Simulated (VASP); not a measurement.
# Rb (Im-3m) in VASP: notebook

Rb is run at these levels: PBE+D4, r2SCAN+D4; tasks: relaxation of cell and atoms.

Everything below comes from runs of VASP 6.6.1. Logs are shortened: lines on timing, memory, paths and dates and some standing lists are left out, and cuts for length are marked.

### 1 The cell of the first run

Symmetry: Im-3m, No. 229, cubic system. Conventional cell: a = 5.605 Å, b = 5.605 Å, c = 5.605 Å, α = 90.00°, β = 90.00°, γ = 90.00°.

### 2 Relaxation of cell and atoms, PBE+D4

Contents of INCAR:

```
SYSTEM = Rb
ALGO     = Normal         ! electronic algorithm
EDIFF    = 1E-7           ! SCF threshold, eV
EDIFFG   = -0.01          ! ionic threshold
ENCUT    = 500            ! plane-wave cutoff, eV
GGA      = PE             ! functional
GGA_COMPAT= .FALSE.      
IBRION   = 2              ! ionic algorithm
ISIF     = 3              ! what is computed and relaxed
ISMEAR   = 1              ! smearing method
IVDW     = 13             ! dispersion correction
LASPH    = .TRUE.         ! aspherical terms in the spheres
LCHARG   = .FALSE.        ! write CHGCAR
LREAL    = .FALSE.        ! projectors in reciprocal space
LWAVE    = .FALSE.        ! write WAVECAR
NELM     = 120            ! most SCF steps
NELMIN   = 4            
NSW      = 60             ! ionic steps
PREC     = Accurate       ! precision mode
SIGMA    = 0.1            ! smearing width, eV
```

Contents of KPOINTS:

```
k-points
0
G
  8 8 8
  0 0 0
```

Contents of POSCAR:

```
Rb
1.0
   -2.8025000000      2.8025000000      2.8025000000
    2.8025000000     -2.8025000000      2.8025000000
    2.8025000000      2.8025000000     -2.8025000000
Rb
1
Direct
    0.0000000000      0.0000000000      0.0000000000
```

Potentials or basis: VASP PAW PBE potentials, release 64 (Rb_sv).

Command:

```console
$ cat potpaw_PBE.64/Rb_sv/POTCAR > POTCAR
$ mpirun -np 1 vasp_std > vasp.out
```

OUTCAR:

```text
SYSTEM = Rb
   EDIFF = 1E-7
   EDIFFG = -0.01
   ENCUT = 500
   GGA = PE
   IBRION = 2
   ISIF = 3
   ISMEAR = 1
   IVDW = 13
   LASPH = .TRUE.
   LREAL = .FALSE.
   NELM = 120
   NELMIN = 4
   NSW = 60
   PREC = Accurate

 ion  position               nearest neighbor table
   1  0.000  0.000  0.000-

  LATTYP: Found a body centered cubic cell.
 ALAT       =     5.6050000000

  Lattice vectors:

 A1 = (  -2.8025000000,   2.8025000000,   2.8025000000)
 A2 = (   2.8025000000,  -2.8025000000,   2.8025000000)
 A3 = (   2.8025000000,   2.8025000000,  -2.8025000000)

Analysis of symmetry for initial positions (statically):
=====================================================================
 Subroutine PRICEL returns:
 Original cell was already a primitive cell.

 Routine SETGRP: Setting up the symmetry group for a
 body centered cubic supercell.

 Subroutine GETGRP returns: Found 48 space group operations
 (whereof 48 operations were pure point group operations)
 out of a pool of 48 trial point group operations.

The static configuration has the point symmetry O_h .

Analysis of symmetry for dynamics (positions and initial velocities):
=====================================================================
 Subroutine PRICEL returns:
 Original cell was already a primitive cell.

 Routine SETGRP: Setting up the symmetry group for a
 body centered cubic supercell.

 Subroutine GETGRP returns: Found 48 space group operations
 (whereof 48 operations were pure point group operations)
 out of a pool of 48 trial point group operations.

The dynamic configuration has the point symmetry O_h .

 Subroutine INISYM returns: Found 48 space group operations
 (whereof 48 operations are pure point group operations),
 and found     1 'primitive' translations

----------------------------------------------------------------------------------------

                                     Primitive cell

  volume of cell :      88.0434

  direct lattice vectors                    reciprocal lattice vectors
    -2.802500000  2.802500000  2.802500000     0.000000000  0.178412132  0.178412132
     2.802500000 -2.802500000  2.802500000     0.178412132  0.000000000  0.178412132
     2.802500000  2.802500000 -2.802500000     0.178412132  0.178412132  0.000000000

  length of vectors
     4.854072388  4.854072388  4.854072388     0.252312857  0.252312857  0.252312857

  position of ions in fractional coordinates (direct lattice)
     0.000000000  0.000000000  0.000000000

  ion indices of the primitive-cell ions
   primitive index   ion index
                 1           1

----------------------------------------------------------------------------------------

 KPOINTS: k-points

Automatic generation of k-mesh.
 Grid dimensions read from file:
 generate k-points for:    8    8    8

 Generating k-lattice:

  Cartesian coordinates                     Fractional coordinates (reciprocal lattice)
     0.000000000  0.022301517  0.022301517     0.125000000  0.000000000  0.000000000
     0.022301517  0.000000000  0.022301517     0.000000000  0.125000000  0.000000000
     0.022301517  0.022301517  0.000000000     0.000000000  0.000000000  0.125000000

  Length of vectors
     0.031539107  0.031539107  0.031539107

  Shift w.r.t. Gamma in fractional coordinates (k-lattice)
     0.000000000  0.000000000  0.000000000

 Subroutine IBZKPT returns following result:
 ===========================================

 Found     29 irreducible k-points:

 Following reciprocal coordinates:
            Coordinates               Weight
  0.000000  0.000000  0.000000      1.000000
  0.125000  0.000000  0.000000     12.000000
  0.250000  0.000000  0.000000     12.000000
  0.375000  0.000000  0.000000     12.000000
  0.500000  0.000000  0.000000      6.000000
  0.125000  0.125000  0.000000     24.000000
[... 16 lines left out ...]
 -0.250000  0.250000  0.250000      6.000000
 -0.375000  0.375000  0.250000     24.000000
 [... further k-points ...]
   k-points           NKPTS =     29   k-points in BZ     NKDIM =     29   number of bands    NBANDS=      8
   number of dos      NEDOS =    301   number of ions     NIONS =      1
   total plane-waves  NPLWV =  46656
   dimension x,y,z NGX =    36 NGY =   36 NGZ =   36
   dimension x,y,z NGXF=    72 NGYF=   72 NGZF=   72
   ions per type =               1
   NGX,Y,Z   is equivalent  to a cutoff of  12.33, 12.33, 12.33 a.u.
   NGXF,Y,Z  is equivalent  to a cutoff of  24.66, 24.66, 24.66 a.u.
 SYSTEM =  Rb
   PREC   = accura    normal or accurate (medium, high low for compatibility)
   ISTART =      0    job   : 0-new  1-cont  2-samecut
   ICHARG =      2    charge: 1-file 2-atom 10-const
   ISPIN  =      1    spin polarized calculation?
   LNONCOLLINEAR =      F non collinear calculations
   LSORBIT =      F    spin-orbit coupling
   LASPH  =      T    aspherical Exc in radial PAW
   ENCUT  =  500.0 eV  36.75 Ry    6.06 a.u.   8.85  8.85  8.85*2*pi/ulx,y,z
   NELM   =    120;   NELMIN=  4; NELMDL= -5     # of ELM steps
   EDIFF  = 0.1E-06   stopping-criterion for ELM
   LREAL  =      F    real-space projection
   EDIFFG = -.1E-01   stopping-criterion for IOM
   NSW    =     60    number of steps for IOM
   IBRION =      2    ionic relax: 0-MD 1-quasi-New 2-CG
   NFREE  =      1    steps in history (QN), initial steepest desc. (CG)
   ISIF   =      3    stress and relaxation
   ISYM   =      2    0-nonsym 1-usesym 2-fastsym
   POTIM  = 0.5000    time-step for ionic-motion
   TEBEG  =    0.0;   TEEND  =   0.0 temperature during run
   PSTRESS=    0.0 pullay stress
   NELECT =       9.0000    total number of electrons
   NUPDOWN=      -1.0000    fix difference up-down
   EMIN   =  10.00;   EMAX   =-10.00  energy-range for DOS
   EFERMI =   0.00;   METHOD = LEGACY
   ISMEAR =     1;   SIGMA  =   0.10  broadening in eV -4-tet -1-fermi 0-gaus
   EFERMI_NEDOS =   21; number of points for ismear=-14 and -15
   IALGO  =     38    algorithm
   IMIX   =      4    mixing-type and parameters
     AMIX     =   0.40;   BMIX     =  1.00
     AMIX_MAG =   1.60;   BMIX_MAG =  1.00
  volume/ion in A,a.u.               =      88.04       594.15
  Fermi-wavevector in a.u.,A,eV,Ry     =   0.765462  1.446513  7.972081  0.585931
  Thomas-Fermi vector in A             =   1.865587
   LORBIT       =      0    0 simple, 1 ext, 2 COOP (PROOUT), +10 PAW based schemes
   GGA     = PE    functional components
   LHFCALC =     F    Hartree Fock is set to
   AEXX    =    0.0000 exact exchange contribution
   IVDW    =    13    specifies the selected vdW correction
   LEPSILON=     F    determine dielectric tensor
   LRPA    =     F    only Hartree local field effects (RPA)
 conjugate gradient relaxation of ions
 non-spin polarized calculation
 Methfessel and Paxton  Order N= 1 SIGMA  =   0.10
  energy-cutoff  :      500.00
  volume of cell :       88.04
 maximum number of plane-waves:      2256
   NGX = 17   NGY = 17   NGZ = 17

--------------------------------------- Ionic step        1  -------------------------------------------

 number of electron       9.0000000 magnetization

 Free energy of the ion-electron system (eV)
  ---------------------------------------------------
  ext. energy  EPLUGINS =         0.00000000
  ---------------------------------------------------
  free energy    TOTEN  =        -0.92834962 eV

  energy without entropy =       -0.92685331  energy(sigma->0) =       -0.92785085

------------------------ aborting loop because EDIFF is reached ----------------------------------------

  DFT-D4 for vdW energy calculation

  Edisp (eV):   -0.07727

  FORCE on cell =-STRESS in cart. coord.  units (eV):
  Direction    XX          YY          ZZ          XY          YZ          ZX
  --------------------------------------------------------------------------------------
  -------------------------------------------------------------------------------------
  Total      -0.01520    -0.01520    -0.01520     0.00000    -0.00000     0.00000
  in kB      -0.27660    -0.27660    -0.27660     0.00000    -0.00000     0.00000
  external pressure =       -0.28 kB  Pullay stress =        0.00 kB
[... 59 lines left out ...]
  energy  without entropy=       -1.0041545577  energy(sigma->0) =       -1.00515411

--------------------------------------- Ionic step        3  -------------------------------------------

 number of electron       9.0000000 magnetization

 Free energy of the ion-electron system (eV)
  ---------------------------------------------------
  ext. energy  EPLUGINS =         0.00000000
  ---------------------------------------------------
  free energy    TOTEN  =        -0.92797657 eV

  energy without entropy =       -0.92647241  energy(sigma->0) =       -0.92747518

 E-fermi :   0.1387     XC(G=0):  -5.5605

 val. band max:        0.0833783682   @ k =   0.2500   0.2500   0.0000
 cond. band min:       0.1793429948   @ k =   0.3750   0.1250   0.0000
 fundamental gap:      0.0959646266
 Fermi energy:         0.1387020891

 k-point     1 :       0.0000    0.0000    0.0000
  band No.  band energies     occupation
      1     -28.7820      2.00000
      2     -12.8203      2.00000
      3     -12.8203      2.00000
      4     -12.8203      2.00000
      5      -1.9233      2.00000
      6       3.8151      0.00000
      7       3.8151      0.00000
      8       3.8151      0.00000
[... 243 lines left out ...]
 k-point    24 :      -0.3750    0.3750    0.2500
  band No.  band energies     occupation
      1     -28.7756      2.00000
      2     -12.9017      2.00000
      3     -12.8719      2.00000
      4     -12.8610      2.00000
      5       0.2161      0.03363
      6       1.7893     -0.00000
      7       3.0714      0.00000
      8       3.1056      0.00000

 [... further k-points ...]

------------------------ aborting loop because EDIFF is reached ----------------------------------------

  DFT-D4 for vdW energy calculation

  Edisp (eV):   -0.07771

  FORCE on cell =-STRESS in cart. coord.  units (eV):
  Direction    XX          YY          ZZ          XY          YZ          ZX
  --------------------------------------------------------------------------------------
  -------------------------------------------------------------------------------------
  Total      -0.00578    -0.00578    -0.00578    -0.00000     0.00000     0.00000
  in kB      -0.10578    -0.10578    -0.10578    -0.00000     0.00000     0.00000
  external pressure =       -0.11 kB  Pullay stress =        0.00 kB
[... 16 lines left out ...]
  FREE ENERGIE OF THE ION-ELECTRON SYSTEM (eV)
  ---------------------------------------------------
  free  energy   TOTEN  =        -1.0056854534 eV

  energy  without entropy=       -1.0041813012  energy(sigma->0) =       -1.00518407

 reached required accuracy - stopping structural energy minimisation
```

Run time: 36 s. Hardware: 1 thread of Intel Xeon 8481C, shared host; peak memory 0.21 GiB.

What came out:

```yaml
Free_energy: -1.0057 eV
Relaxed_volume: 87.54 Å³/atom
Relaxed_cell: a = 4.845 Å, b = 4.845 Å, c = 4.845 Å, α = 109.47°, β = 109.47°, γ = 109.47°
Space_group_after_relaxing_to_0.1_Å: Im-3m (No. 229)
Energy_gained_by_relaxing: 0.1 meV/atom
Ionic_steps: 3
Pressure_after_relaxing: 0.0 GPa
Band_gap_on_the_k_mesh: zero (an odd number of electrons rules out a gap without spin polarisation)
Dispersion_energy_per_atom: -0.078 eV
```

Final structure:
```
Rb
1.0
    -2.79716    2.79716    2.79716
     2.79716   -2.79716    2.79716
     2.79716    2.79716   -2.79716
Rb
1
Direct
  0.00000 0.00000 0.00000
```

### 3 Relaxation of cell and atoms, r2SCAN+D4

POSCAR is that of step 2.

Contents of INCAR.step1:

```
SYSTEM = Rb
  PREC = Accurate
  ENCUT = 550
  ISMEAR = 1
  SIGMA = 0.1
  LREAL = .False.
  LASPH = .True.
  NELM = 120
  GGA = PE
  ALGO = Normal
  EDIFF = 1E-5
  LWAVE = .True.
  LCHARG = .False.
  GGA_COMPAT = .False.
  IBRION = 2
  ISIF = 3
  EDIFFG = -0.005
  NELMIN = 4
  NSW = 100
```

Contents of INCAR.step2:

```
SYSTEM = Rb
  PREC = Accurate
  ENCUT = 550
  EDIFF = 1E-7
  ISMEAR = 1
  SIGMA = 0.1
  LREAL = .False.
  LASPH = .True.
  NELM = 120
  ALGO = Normal
  ISIF = 3
  LWAVE = .False.
  LCHARG = .False.
  METAGGA = R2SCAN
  LMIXTAU = .True.
  IVDW = 13
  VDW_S6 = 1.0
  VDW_S8 = 0.6018749
  VDW_A1 = 0.51559235
  VDW_A2 = 5.77342911
  IBRION = 2
  NSW = 60
  EDIFFG = -0.01
  ISTART = 1
  GGA_COMPAT = .False.
  NELMIN = 4
```

Contents of KPOINTS:

```
Automatic mesh
0
Gamma
  8 8 8
  0 0 0
```

Potentials or basis: VASP PAW PBE potentials, release 64 (Rb_sv).

Command:

```console
$ cat potpaw_PBE.64/Rb_sv/POTCAR > POTCAR
$ cp INCAR.step1 INCAR
$ mpirun -np 1 vasp_std > vasp.out
$ cp INCAR.step2 INCAR
$ mpirun -np 1 vasp_std > vasp.out
```

OUTCAR:

```text
SYSTEM = Rb
   PREC = Accurate
   ENCUT = 550
   EDIFF = 1E-7
   ISMEAR = 1
   LREAL = .False.
   LASPH = .True.
   NELM = 120
   ISIF = 3
   METAGGA = R2SCAN
   IVDW = 13
   IBRION = 2
   NSW = 60
   EDIFFG = -0.01
   ISTART = 1
   NELMIN = 4

 ion  position               nearest neighbor table
   1  0.000  0.000  0.000-

  LATTYP: Found a body centered cubic cell.
 ALAT       =     5.6050000000

  Lattice vectors:

 A1 = (  -2.8025000000,   2.8025000000,   2.8025000000)
 A2 = (   2.8025000000,  -2.8025000000,   2.8025000000)
 A3 = (   2.8025000000,   2.8025000000,  -2.8025000000)

Analysis of symmetry for initial positions (statically):
=====================================================================
 Subroutine PRICEL returns:
 Original cell was already a primitive cell.

[... 246 lines left out ...]

 number of electron       9.0000000 magnetization

 Free energy of the ion-electron system (eV)
  ---------------------------------------------------
  ext. energy  EPLUGINS =         0.00000000
  ---------------------------------------------------
  free energy    TOTEN  =       -13.91196998 eV

  energy without entropy =      -13.91088343  energy(sigma->0) =      -13.91160780

 E-fermi :   0.0534     XC(G=0):  -5.6488

 val. band max:       -0.0184871862   @ k =   0.2500   0.2500   0.0000
 cond. band min:       0.1075080833   @ k =  -0.3750   0.3750   0.2500
 fundamental gap:      0.1259952695
 Fermi energy:         0.0534103380

 k-point     1 :       0.0000    0.0000    0.0000
  band No.  band energies     occupation
      1     -30.0908      2.00000
      2     -13.5827      2.00000
      3     -13.5827      2.00000
      4     -13.5827      2.00000
      5      -2.0495      2.00000
      6       4.0872      0.00000
      7       4.0872      0.00000
      8       4.0872      0.00000
[... 243 lines left out ...]
 k-point    24 :      -0.3750    0.3750    0.2500
  band No.  band energies     occupation
      1     -30.0859      2.00000
      2     -13.6484      2.00000
      3     -13.6239      2.00000
      4     -13.6152      2.00000
      5       0.1075      0.21646
      6       1.8014     -0.00000
      7       3.1969      0.00000
      8       3.2080      0.00000

 [... further k-points ...]

------------------------ aborting loop because EDIFF is reached ----------------------------------------

  DFT-D4 for vdW energy calculation

  Edisp (eV):   -0.02067
[... 24 lines left out ...]
  FREE ENERGIE OF THE ION-ELECTRON SYSTEM (eV)
  ---------------------------------------------------
  free  energy   TOTEN  =       -13.9326365158 eV

  energy  without entropy=      -13.9315499654  energy(sigma->0) =      -13.93227433

 reached required accuracy - stopping structural energy minimisation
```

OUTCAR.step1:

```text
SYSTEM = Rb
   PREC = Accurate
   ENCUT = 550
   ISMEAR = 1
   LREAL = .False.
   LASPH = .True.
   NELM = 120
   GGA = PE
   EDIFF = 1E-5
   IBRION = 2
   ISIF = 3
   EDIFFG = -0.005
   NELMIN = 4
   NSW = 100

[... 613 lines left out ...]
 fundamental gap:      0.0991132049
 Fermi energy:         0.0309401287

 k-point     1 :       0.0000    0.0000    0.0000
  band No.  band energies     occupation
      1     -28.9125      2.00000
      2     -12.9556      2.00000
      3     -12.9556      2.00000
      4     -12.9556      2.00000
      5      -1.9674      2.00000
      6       3.6649      0.00000
      7       3.6649      0.00000
      8       3.6649      0.00000
[... 281 lines left out ...]
  FREE ENERGIE OF THE ION-ELECTRON SYSTEM (eV)
  ---------------------------------------------------
  free  energy   TOTEN  =        -0.9294648121 eV

  energy  without entropy=       -0.9280146743  energy(sigma->0) =       -0.92898143

 reached required accuracy - stopping structural energy minimisation
```

OSZICAR.step1:

```text
N       E                     dE             d eps       ncg     rms          rms(c)
DAV:   1     0.430813199108E+02    0.43081E+02   -0.33320E+03   464   0.843E+02
DAV:   2     0.152558071497E+01   -0.41556E+02   -0.41136E+02   504   0.135E+02
DAV:   3    -0.872608438627E+00   -0.23982E+01   -0.23980E+01   624   0.364E+01
[... 32 lines left out ...]
DAV:   3    -0.928948693955E+00    0.12663E-01   -0.67403E-02   696   0.162E+00    0.104E-01
DAV:   4    -0.929164951434E+00   -0.21626E-03   -0.97468E-04   520   0.322E-01    0.614E-02
DAV:   5    -0.929446134305E+00   -0.28118E-03   -0.19515E-04   800   0.162E-01    0.385E-02
DAV:   6    -0.929465806338E+00   -0.19672E-04   -0.41706E-05   704   0.662E-02    0.617E-03
DAV:   7    -0.929464812072E+00    0.99427E-06   -0.22813E-06   240   0.197E-02
   5 F= -.92946481E+00 E0= -.92898143E+00  d E =-.114112E-02
```

Wall time 7.7 min (1 thread of Intel Xeon 8481C, shared host); peak memory 0.27 GiB.

What came out:

```yaml
Free_energy: -13.9326 eV
Relaxed_volume: 93.77 Å³/atom
Relaxed_cell: a = 4.957 Å, b = 4.957 Å, c = 4.957 Å, α = 109.47°, β = 109.47°, γ = 109.47°
Space_group_after_relaxing_to_0.1_Å: Im-3m (No. 229)
Energy_gained_by_relaxing: 3.6 meV/atom
Ionic_steps: 3
Pressure_after_relaxing: 0.0 GPa
Band_gap_on_the_k_mesh: zero (an odd number of electrons rules out a gap without spin polarisation)
Dispersion_energy_per_atom: -0.021 eV
```

Step by step:
```csv
step,energy change (eV),largest force (eV/Å),pressure (GPa),volume (Å³)
1,0.0000,0.0000,0.20,88.04
2,-0.0015,0.0000,0.15,89.46
3,-0.0036,0.0000,0.01,93.77
```

Final structure:
```
CELL_PARAMETERS angstrom
-2.86204 2.86204 2.86204
2.86204 -2.86204 2.86204
2.86204 2.86204 -2.86204
ATOMIC_POSITIONS crystal
Rb 0.00000 0.00000 0.00000
```

Caveat: the PAW data sets were made with another functional, which shifts forces and pressure a little. Zero-point motion and thermal expansion aren't in these numbers.

The gap in the log of VASP goes by the Fermi energy; the results here count the filled bands.